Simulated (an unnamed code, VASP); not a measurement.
**TiH4: VASP beside the unnamed code**

```
Ti H
1.0
     2.92119   -0.00025    0.00242
    -1.46079    2.53026   -0.00049
     0.00642    0.00183    8.40455
Ti H
2 8
Direct
  0.00191 0.99933 0.99995
  0.99817 0.00060 0.50008
  0.33480 0.66570 0.12070
  0.33057 0.66721 0.62094
  0.33178 0.66745 0.37828
  0.33612 0.66623 0.87804
  0.66808 0.33232 0.12184
  0.66401 0.33394 0.62184
  0.66510 0.33424 0.37915
  0.66945 0.33297 0.87918
```

Change from the starting cell: cell x2, atoms moved at random (sigma 0.15 Å) and cell strained at random (1.5 %), then relaxed without symmetry.

Alike in both runs: functional PBE; k mesh 12 × 12 × 4; occupations gaussian, width 0.2 eV; no spin polarisation.

The unnamed code relaxed the structure, and its values are those at the end. VASP's run is a single point on that final structure, the one shown.

```csv
,VASP,unnamed code
version,VASP 6.6.1,unnamed code
potentials or method,"VASP PAW PBE potentials, release 64 (Ti_sv, H)","scalar-relativistic, plane waves, PAW"
plane-wave cutoff (eV),520,420
valence electrons in the cell,32,32
```

VASP gave:

```
gap on the k mesh at the Fermi level (eV) : none
pressure (GPa)                            : -0.2
rms of the force components (eV/Å)        : 0.005
```

Estimate the unnamed code's values.

gap on the k mesh at the Fermi level (eV): none; pressure (GPa): -0.1; rms of the force components (eV/Å): 0.002.

A gap of «none» marks a metal or a gap that the smearing closes.

Time and hardware:

|  | VASP | unnamed code |
| --- | --- | --- |
| wall time | not given | 6.0 min |
| run on | 1 core | 1 thread |
| processor | Intel Xeon Platinum 8488C (Sapphire Rapids) | Arm Neoverse V1 |
| launch command | `mpirun -np 1 vasp_std > vasp.out` | `dft run input.yaml --threads 1 --pin off --max-ram 2048MiB --backend cpu --events-out ev --progress --plain --runs-dir out` |

Each time is that of a single run on a shared host, so it is rough. The unnamed code's time covers its whole relaxation, of 7 steps. The unnamed code was a development build. These times show the scale of the cost.
